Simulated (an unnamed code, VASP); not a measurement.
## Cs3Ga: VASP beside the unnamed code

```xyz
4
Lattice="5.3187 0.0000 0.0000 0.0000 5.3187 0.0000 0.0000 0.0000 5.3187" Properties=species:S:1:pos:R:3 pbc="T T T"
Cs    0.0000    2.6594    2.6594
Cs    2.6594    0.0000    2.6594
Cs    2.6594    2.6594    0.0000
Ga    0.0000    0.0000    0.0000
```

Alike in both runs: task relaxation of cell and atoms; functional PBE; k mesh 4 × 4 × 4; occupations gaussian, width 0.1 eV; no spin polarisation.

```csv
,VASP,unnamed code
version,VASP 6.6.1,unnamed code
potentials or method,"VASP PAW PBE potentials, release 64 (Cs_sv, Ga_d)","scalar-relativistic, plane waves, PAW"
plane-wave cutoff (eV),600,420
valence electrons in the cell,40,40
```

```tsv
	VASP	unnamed code	unnamed code less VASP
gap on the k mesh at the Fermi level, each at its own relaxed structure (eV)	none	none	-
relaxed volume (Å³/atom)	67.69	67.78	+0.091
relaxed length of the cell vector where the two differ most in proportion (Å)	6.469	6.472	+0.0029
```

A gap of «none» marks a metal or a gap that the smearing closes.

Spin-orbit coupling is off throughout. Noted on VASP's run: the volume moved by over 15 %.

Cost of the runs:

- unnamed code: 44 s of wall time on 1 thread of an Arm Neoverse V1, started by `dft run input.yaml --threads 1 --pin off --max-ram 2560MiB --backend cpu --events-out ev --progress --plain --runs-dir out`.

Each run was timed once on a shared host, so it is rough. The unnamed code's time covers its whole relaxation, of 9 steps. The unnamed code was a development build.
